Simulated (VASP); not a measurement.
Set up this calculation in VASP 6.6.1, as the native input.

```yaml
Task: single point
Functional: PBE
Dispersion: D3(BJ)
Potentials_or_basis: VASP PAW PBE potentials, release 64 (Al, Si, H)
Cutoff: 400 eV
k_mesh: 3 × 3 × 1
Occupations: gaussian, width 0.1 eV
Spin: no spin polarisation
Dipole_correction: no
Further_INCAR_settings: ALGO = Normal; EDIFF = 1e-06; NBANDS = 44; NELMDL = -8
```

The structure of Al16SiH4 lies in POSCAR:

```
Al16SiH4
1.0
    5.7275650000      0.0000000000      0.0000000000
    2.8637820000      4.9602170000      0.0000000000
    0.0000000000      0.0000000000     20.0148060000
Al Si H
16 1 4
Direct
    0.0000000000      0.0000000000      0.0499630124
    0.4999999127      0.0000000000      0.0499630124
    0.0000000504      0.4999998992      0.0499630124
    0.5000001377      0.4999998992      0.0499630124
    0.1661762360      0.1675469037      0.1669649459
    0.6670220715      0.1658760091      0.1672434397
    0.1664860209      0.6667726432      0.1667089354
    0.6673964932      0.6671081124      0.1670694185
   -0.1649563615      0.3332489284      0.2846790521
    0.3328770390      0.3329370469      0.2842961356
   -0.1667679688      0.8332863260      0.2846112523
    0.3332683249      0.8342171320      0.2842286855
   -0.0027071327      0.0026553274      0.4012128821
    0.4991338408      0.0018257266      0.4018919294
   -0.0015588098      0.5022387125      0.4024046998
    0.4991564608      0.5009361486      0.3986605216
    0.5116866651      0.5072447435      0.5724604575
    0.3177161044      0.6988829319      0.5223992179
    0.5883601377      0.2242272868      0.5545175407
    0.7553549670      0.5378748551      0.5717510827
    0.3820853575      0.5730569852      0.6394152409
```

These files were run (other wordings do the same):

INCAR

```
SYSTEM = Al16SiH4
PREC     = Accurate       ! precision mode
ENCUT    = 400            ! plane-wave cutoff, eV
EDIFF    = 1E-6           ! SCF threshold, eV
ISMEAR   = 0              ! smearing method
SIGMA    = 0.1            ! smearing width, eV
LREAL    = .False.        ! projectors in reciprocal space
LASPH    = .True.         ! aspherical terms in the spheres
NELM     = 120            ! most SCF steps
ALGO     = Normal         ! electronic algorithm
ISIF     = 2              ! what is computed and relaxed
LWAVE    = .False.        ! write WAVECAR
LCHARG   = .True.         ! write CHGCAR
GGA      = PE             ! functional
IVDW     = 12             ! dispersion correction
LELF     = .True.         ! ELF
LVHAR    = .True.       
NBANDS   = 44             ! bands
GGA_COMPAT= .False.      
NELMDL   = -8
```

KPOINTS

```
regular mesh
0
Gamma
  3 3 1
  0 0 0
```

Potentials or basis: VASP PAW PBE potentials, release 64 (Al, Si, H).

Launch:

```sh
$ cat potpaw_PBE.64/Al/POTCAR potpaw_PBE.64/Si/POTCAR potpaw_PBE.64/H/POTCAR > POTCAR
$ mpirun -np 1 vasp_std > vasp.out
```

It gave:

```yaml
Largest_force: 0.170 eV/Å
Band_gap_on_the_k_mesh: zero (bands 28 and 29 overlap by 0.48 eV)
Dispersion_energy_per_atom: -0.209 eV
```

Caveat: the k points lie up to 0.42 Å⁻¹ apart; there is no dipole correction, which matters where the two faces differ.

Wall time 2.6 min on 1 thread of Intel Xeon 8481C, with other jobs on the host, peak memory 0.52 GiB.
